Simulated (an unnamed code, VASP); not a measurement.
## Two plane-wave programs on RbNbP2

```
CELL_PARAMETERS angstrom
4.78167 0.00000 0.00000
-2.39083 4.14105 0.00000
0.00000 0.00000 7.49113
ATOMIC_POSITIONS crystal
Rb 0.00000 0.00000 0.00000
Nb 0.00000 0.00000 0.50000
P 0.33333 0.66667 0.62197
P 0.66667 0.33333 0.37803
```

Alike in both runs: task single point; functional PBE; k mesh 6 × 6 × 2; occupations gaussian, width 0.1 eV; no spin polarisation.

|  | VASP | unnamed code |
| --- | --- | --- |
| version | VASP 6.6.1 | unnamed code |
| potentials or method | VASP PAW PBE potentials, release 64 (Rb_sv, Nb_sv, P) | scalar-relativistic, plane waves, PAW |
| plane-wave cutoff (eV) | 520 | 420 |
| valence electrons in the cell | 32 | 32 |

|  | VASP | unnamed code | unnamed code less VASP |
| --- | --- | --- | --- |
| gap on the k mesh at the Fermi level (eV) | none | none | - |
| pressure (GPa) | -10.1 | -10.1 | +0.03 |
| traceless stress, the component that is largest in VASP (GPa) | 7.15 | 7.14 | -0.016 |
| rms of the force components (eV/Å) | 0.338 | 0.337 | -0.0013 |

Atom by atom the forces differ by 0.001 eV/Å (rms over components). A gap of «none» marks a metal or a gap that the smearing closes.

The k mesh is coarse, so the values compare programs but aren't converged.

Time and hardware:

|  | VASP | unnamed code |
| --- | --- | --- |
| wall time | not given | 2.8 s |
| run on | 1 core | 1 thread |
| processor | virtual AMD Turin | Arm Neoverse V1 |
| launch command | `mpirun -np 1 vasp_std > vasp.out` | `dft run input.yaml --threads 1 --pin off --max-ram 2048MiB --backend cpu --events-out ev --progress --plain --runs-dir out` |

Each time is that of a single run on a shared host, so it is rough. A run may also have computed things that aren't shown. The unnamed code was a development build. These times show the scale of the cost.
